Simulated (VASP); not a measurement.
Here is a VASP 6.6.1 calculation.

INCAR

```
SYSTEM = GaC18
PREC     = Accurate       ! precision mode
ENCUT    = 520            ! plane-wave cutoff, eV
EDIFF    = 1E-7           ! SCF threshold, eV
ISMEAR   = -1             ! smearing method
SIGMA    = 0.05           ! smearing width, eV
LREAL    = Auto         
LASPH    = .TRUE.         ! aspherical terms in the spheres
NELM     = 150            ! most SCF steps
ALGO     = Normal         ! electronic algorithm
ISIF     = 2              ! what is computed and relaxed
LWAVE    = .FALSE.        ! write WAVECAR
LCHARG   = .FALSE.        ! write CHGCAR
ISPIN    = 2              ! spin polarisation
MAGMOM   = 0 0 0 0 0 0 0 0 0 0 0 0 0 0 0 0 0 0 0 ! initial moments
LORBIT   = 11             ! projections on sites
GGA      = CA             ! functional
NBANDS   = 62             ! bands
```

KPOINTS

```
Automatic mesh
0
G
  2 2 1
  0 0 0
```

File POSCAR:

```
GaC18
1.0
    7.3980000000      0.0000000000      0.0000000000
   -3.6990000000      6.4068560000      0.0000000000
    0.0000000000      0.0000000000     12.0000000000
C Ga
18 1
Direct
    0.0042984077      0.0016881915      0.0825481667
    0.2263960433      0.1130429652      0.0822352500
    0.0046217184      0.3348130503      0.0786154167
    0.2277366685      0.4470589007      0.0816339167
    0.0047142503      0.6700762433      0.0816688333
    0.2268114200      0.7803122155      0.0824422500
    0.3373102518      0.0021263159      0.0827035833
    0.5591257488      0.1126270046      0.0824367500
    0.3377488387      0.3351408241      0.0825501667
    0.5593523683      0.4466320142      0.0825635833
    0.3379665973      0.6691689340      0.0824553333
    0.5597833621      0.7796532340      0.0827259167
    0.6702695463      0.0014712364      0.0824498333
    0.8923800169      0.1116989363      0.0816352500
    0.6693595151      0.3347247074      0.0816701667
    0.8924595825      0.4469753964      0.0787335000
    0.6707028213      0.6687362725      0.0822608333
    0.8928071247      0.7800846468      0.0825651667
    0.9494539236      0.3899143355      0.2611055000
```

Potentials or basis: VASP PAW LDA potentials, release 64 (C, Ga_d).

Launch:

```console
$ cat potpaw_LDA.64/C/POTCAR potpaw_LDA.64/Ga_d/POTCAR > POTCAR
$ mpirun -np 1 vasp_std > vasp.out
```

Question: Estimate the net moment.

Answer: 0.00 μB per cell.

Question: What does it give for the largest force?

Answer: 0.036 eV/Å.

Forces in eV/Å, atoms in the order of the input:
```
C   -0.005 -0.005 -0.004
C    0.000  0.001  0.004
C    0.005 -0.002 -0.025
C    0.005 -0.001  0.006
C   -0.006 -0.004  0.004
C    0.005  0.005 -0.002
C    0.004 -0.002  0.003
C   -0.001 -0.007  0.000
C    0.003  0.008 -0.004
C   -0.007  0.002 -0.003
C    0.008  0.003 -0.005
C    0.002  0.001  0.003
C   -0.001 -0.011 -0.005
C    0.003 -0.004  0.007
C    0.001  0.004  0.003
C    0.001 -0.001 -0.018
C   -0.011  0.007  0.002
C   -0.005  0.006 -0.003
Ga  -0.001  0.000  0.036
```

Caveat: the k points lie up to 0.49 Å⁻¹ apart; there is no dipole correction, which matters where the two faces differ; no moment was typed at the start, so none could form.

Timing: the LDA single point behind this (19 atoms in its input) needed 7.8 min of wall time on one MPI rank of Intel Xeon Platinum 8488C (Sapphire Rapids). The host was shared with other jobs.
